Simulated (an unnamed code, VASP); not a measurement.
# Two plane-wave programs on NaCl

The input POSCAR:

```
NaCl
1.0
    3.4597877194     -0.0302020726     -0.0302020726
   -0.0302020726      3.4597877194     -0.0302020726
   -0.0302020726     -0.0302020726      3.4597877194
Na Cl
1 1
Direct
    0.0000000000      0.0000000000      0.0000000000
    0.5000000000      0.5000000000      0.5000000000
```

File INCAR.step1:

```
ALGO     = Normal         # electronic algorithm
EDIFF    = 1E-4           # SCF threshold, eV
ENCUT    = 520            # plane-wave cutoff, eV
GGA      = PE             # functional
ISMEAR   = 0              # smearing method
LASPH    = T              # aspherical terms in the spheres
LCHARG   = F              # write CHGCAR
LREAL    = F              # projectors in reciprocal space
LWAVE    = T              # write WAVECAR
NBANDS   = 14             # bands
NELM     = 80             # most SCF steps
PREC     = Accurate       # precision mode
SIGMA    = 0.01           # smearing width, eV
```

INCAR.step2

```
ALGO     = Normal         # electronic algorithm
EDIFF    = 1E-6           # SCF threshold, eV
ENCUT    = 520            # plane-wave cutoff, eV
ISIF     = 2              # what is computed and relaxed
ISMEAR   = 0              # smearing method
ISTART   = 1            
LASPH    = T              # aspherical terms in the spheres
LCHARG   = F              # write CHGCAR
LMIXTAU  = T            
LREAL    = F              # projectors in reciprocal space
LWAVE    = F              # write WAVECAR
METAGGA  = R2SCAN         # meta-GGA
NBANDS   = 14             # bands
NELM     = 80             # most SCF steps
PREC     = Accurate       # precision mode
SIGMA    = 0.01           # smearing width, eV
```

The input KPOINTS:

```
k-points
0
Gamma
  8 8 8
```

Input for the unnamed code:

```yaml
crystal:
  lattice:
    - [3.4597877194, -0.0302020726, -0.0302020726]
    - [-0.0302020726, 3.4597877194, -0.0302020726]
    - [-0.0302020726, -0.0302020726, 3.4597877194]
  atoms:
    - { symbol: Na, position: [0.0, 0.0, 0.0] }
    - { symbol: Cl, position: [0.5, 0.5, 0.5] }
kpoints:
  mp_grid: { grid: [8, 8, 8] }
  band_path:
    path:
      - [0.0, 0.0, 0.0]
      - [0.0, 0.5, 0.0]
      - [0.5, 0.5, 0.0]
      - [0.5, 0.5, 0.5]
      - [0.0, 0.5, 0.5]
    npoints: 1
hamiltonian:
  xc: r2scan
scf:
  occupations: { method: fixed }
  n_extra_bands: 4
output:
  forces: true
  stress: true
  eigenvalues: true
  write_density: true
  write_potential: true
  elf: true
  volumetric_format: npy
```

Change from the starting cell: epitaxial_111 strain +0.9%.

Alike in both runs: task single point; functional r2SCAN; k mesh 8 × 8 × 8; no spin polarisation.

|  | VASP | unnamed code |
| --- | --- | --- |
| version | VASP 6.6.1 | unnamed code |
| potentials or method | VASP PAW PBE potentials, release 64 (Na_pv, Cl) | plane waves, PAW |
| plane-wave cutoff (eV) | 520 | 500 |
| occupations | gaussian, width 0.01 eV | fixed |
| valence electrons in the cell | 14 | 16 |

|  | VASP | unnamed code | unnamed code less VASP |
| --- | --- | --- | --- |
| gap on the k mesh at the Fermi level (eV) | 4.95 | 4.92 | -0.034 |
| pressure (GPa) | -0.2 | 0.0 | +0.26 |

VASP's potentials were made for PBE, not for r2SCAN. VASP's potentials hold 14 valence electrons a cell and the unnamed code's 16, so a difference there can come from the potentials and not from the codes.

Cost of the runs:

- unnamed code: 4.2 s of wall time on 4 threads (processor not recorded), started by `dft run input.yaml --threads 4 --pin off --max-ram 3686MiB --backend cpu --events-out ev --progress --plain --runs-dir out`.

Each time is that of a single run on a shared host, so it is rough. A run may also have computed things that aren't shown. The unnamed code was a development build.
